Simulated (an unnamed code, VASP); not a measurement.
This is a calculation of CdI2 for the unnamed code.

The input input.yaml:

```yaml
crystal:
  lattice:
    - [4.3272368184, 0.0, 0.0]
    - [-2.1636184092, 3.7474970129, 0.0]
    - [0.0, 0.0, 6.993524349]
  atoms:
    - { symbol: I, position: [0.6666666667, 0.3333333333, 0.7508] }
    - { symbol: I, position: [0.3333333333, 0.6666666667, 0.2492] }
    - { symbol: Cd, position: [0.0, 0.0, 0.0] }
kpoints:
  mp_grid: { grid: [7, 7, 4] }
scf:
  occupations: { method: fermi_dirac, width: 0.05 }
hamiltonian:
  xc: pbe
  pseudopotentials: { kind: all_electron, lapw: { basis_error: 0.001 } }
output:
  forces: true
  stress: true
  eigenvalues: true
```

Potentials or basis: all-electron LAPW, scalar-relativistic.

Launch:

```bash
$ dft run input.yaml --threads 2 --pin off --max-ram 6144MiB --backend cpu --events-out ev --progress --plain --runs-dir out
```

Translate it to VASP 6.6.1. Potentials there: VASP PAW PBE potentials, release 64 (I, Cd).

As run (the cutoff follows the program's own potentials):

INCAR

```
SYSTEM = CdI2
PREC = Accurate
ENCUT = 500
EDIFF = 1E-6
ISMEAR = -1
SIGMA = 0.05
LREAL = .FALSE.
LASPH = .TRUE.
NELM = 120
ALGO = Normal
ISIF = 2
LWAVE = .FALSE.
LCHARG = .FALSE.
GGA = PE
NBANDS = 20
GGA_COMPAT = .FALSE.
```

KPOINTS

```
regular mesh
0
G
  7 7 4
  0 0 0
```

Contents of POSCAR:

```
CdI2
1.0
    4.3272368184      0.0000000000      0.0000000000
   -2.1636184092      3.7474970129      0.0000000000
    0.0000000000      0.0000000000      6.9935243490
I Cd
2 1
Direct
    0.6666666667      0.3333333333      0.7508000000
    0.3333333333      0.6666666667      0.2492000000
    0.0000000000      0.0000000000      0.0000000000
```

Potentials or basis: VASP PAW PBE potentials, release 64 (I, Cd).

Launch:

```sh
$ cat potpaw_PBE.64/I/POTCAR potpaw_PBE.64/Cd/POTCAR > POTCAR
$ mpirun -np 1 vasp_std > vasp.out
```

Both were run:

|  | VASP | unnamed code | unnamed code less VASP |
| --- | --- | --- | --- |
| gap on the k mesh at the Fermi level (eV) | 2.29 | 2.30 | +0.010 |
| least direct gap on the mesh (eV) | 2.40 | 2.41 | +0.017 |
| pressure (GPa) | 0.0 | -0.1 | -0.07 |
| traceless stress, the component that is largest in VASP (GPa) | 0.05 | 0.06 | +0.006 |
| rms of the force components (eV/Å) | 0.075 | 0.083 | +0.0080 |

Atom by atom the forces differ by 0.008 eV/Å (rms over components). The unnamed code ran all-electron here, and VASP with PAW potentials.

Spin-orbit coupling is off throughout.

How long it took:

|  | unnamed code | VASP |
| --- | --- | --- |
| wall time | 9.9 s | not given |
| run on | 2 threads | 1 core |
| processor | Arm Neoverse V2 | Intel Xeon 6975P-C (Granite Rapids) |
| launch command | `dft run input.yaml --threads 2 --pin off --max-ram 6144MiB --backend cpu --events-out ev --progress --plain --runs-dir out` | `mpirun -np 1 vasp_std > vasp.out` |

Each time is that of a single run on a shared host, so it is rough. A time includes anything else that the run computed. The unnamed code was a development build. These times show the scale of the cost.
